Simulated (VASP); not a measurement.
CdS: vibrations by perturbation theory with PBE

Crystal: CdS.

```xyz
2
Lattice="0.0000 2.9165 2.9165 2.9165 0.0000 2.9165 2.9165 2.9165 0.0000" Properties=species:S:1:pos:R:3 pbc="T T T"
Cd    0.0000    0.0000    0.0000
S     1.4583    1.4583    1.4583
```

- Program: VASP 6.6.1
- Task: vibrations by perturbation theory
- Functional: PBE
- Potentials or basis: VASP PAW PBE potentials, release 64 (Cd, S)
- Cutoff: 500 eV
- k mesh: 8 × 8 × 8
- Occupations: gaussian, width 0.01 eV
- Spin: no spin polarisation
- Dipole correction: no
- Further INCAR settings: ALGO = Normal; EDIFF = 1e-08; IBRION = 8; NSW = 1

```yaml
Electronic_dielectric_tensor_diagonal: 6.50
Born_charges_mean_of_the_diagonal: Cd +2.21; S -2.21 e
Highest_phonon_frequency_at_Γ_LO-TO_splitting_left_out: 239 cm⁻¹
```

Phonon frequencies in cm⁻¹ (negative: imaginary):
```tsv
q point	frequencies
(0.000, 0.000, 0.000)	0 0 0 239 239 239
```

Electronic dielectric tensor:
```
6.50 0.00 0.00
0.00 6.50 0.00
0.00 0.00 6.50
```

Born effective charge tensors (e):
atom 1, Cd
```
2.21 0.00 0.00
0.00 2.21 0.00
0.00 0.00 2.21
```
atom 2, S
```
-2.21  0.00  0.00
 0.00 -2.21  0.00
 0.00  0.00 -2.21
```

It took 7.8 min on 1 thread of Intel(R) Xeon(R) Processor (Emerald Rapids) (shared host), peak memory 0.3 GiB.

Caveat: the cell stands under pressure or tension, which shifts response properties.
